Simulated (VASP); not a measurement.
Runs of VASP 6.6.1 on AlSn. The structure is that of space group P-6m2 (No. 187), or close to it. The cells are those of the table. 

```csv
task,level,potentials or basis,cell,k mesh,cutoff (eV),smearing,k mesh for the DOS,occupations for the DOS,gap on the mesh (eV),pressure (GPa)
single point,revPBE,"VASP PAW PBE potentials, release 64 (Al, Sn_d)","a = 4.398, b = 4.398, c = 3.465 Å, angles 90.0, 90.0, 120.0°, 2 atoms",3 × 3 × 1,500,methfessel-paxton 0.01 eV,-,-,none,-9.2
single point,LDA,"VASP PAW LDA potentials, release 64 (Al, Sn_d)","a = 4.198, b = 4.198, c = 3.307 Å, angles 90.0, 90.0, 120.0°, 2 atoms",6 × 6 × 4,500,gaussian 0.1 eV,-,-,none,-2.2
single point,PBEsol,"VASP PAW PBE potentials, release 64 (Al, Sn_d)","a = 4.198, b = 4.198, c = 3.307 Å, angles 90.0, 90.0, 120.0°, 2 atoms",3 × 3 × 3,520,gaussian 0.1 eV,-,-,none,(a)
single point,PBE+D4,"VASP PAW PBE potentials, release 64 (Al, Sn_d)","a = 4.198, b = 4.198, c = 3.307 Å, angles 90.0, 90.0, 120.0°, 2 atoms",3 × 3 × 2,520,methfessel-paxton 0.28 eV,-,-,none,-3.2
single point,PBE,"VASP PAW PBE potentials, release 64 (Al, Sn_d)","a = 4.198, b = 4.198, c = 3.307 Å, angles 90.0, 90.0, 120.0°, 2 atoms",6 × 6 × 4,500,tetrahedron,-,-,none,2.1
single point,PBEsol,"VASP PAW PBE potentials, release 64 (Al, Sn_d)","a = 4.213, b = 4.213, c = 3.153 Å, angles 90.0, 90.0, 120.0°, 2 atoms",3 × 3 × 2,500,gaussian 0.1 eV,-,-,none,-0.1
single point,PBE,"VASP PAW PBE potentials, release 64 (Al, Sn_d)","a = 4.198, b = 4.198, c = 3.307 Å, angles 90.0, 90.0, 120.0°, 2 atoms",6 × 6 × 4,500,fermi-dirac 0.00861733 eV,-,-,none,(b)
```

Alike in all rows: no spin polarisation.

Fill in the values left out.

(a) -1.9; (b) 1.1.

Caveats: all runs use coarse meshes; spin-orbit coupling is left out, which moves the levels of the heavy elements; the PAW data sets were made with another functional, which shifts forces and pressure a little (some runs); pairwise dispersion overbinds metals, which lowers pressure and volume (some runs).

A k mesh can miss the band edges, and the runs leave out spin-orbit coupling on Sn.

A gap of «none» marks levels without a gap at the run's occupations.

Wall time of the runs with 2 atoms in the input: PBEsol single point (2 runs), 5.2 to 7.9 s each; revPBE single point, 8 s; LDA single point, 10 s; PBE single point (2 runs), 18 to 20 s each. They ran on one MPI rank of various AMD EPYC and Intel Xeon processors. Launch command: `mpirun -np 1 vasp_std > vasp.out`. Each time covers all that its run computed. The hosts were shared with other jobs.
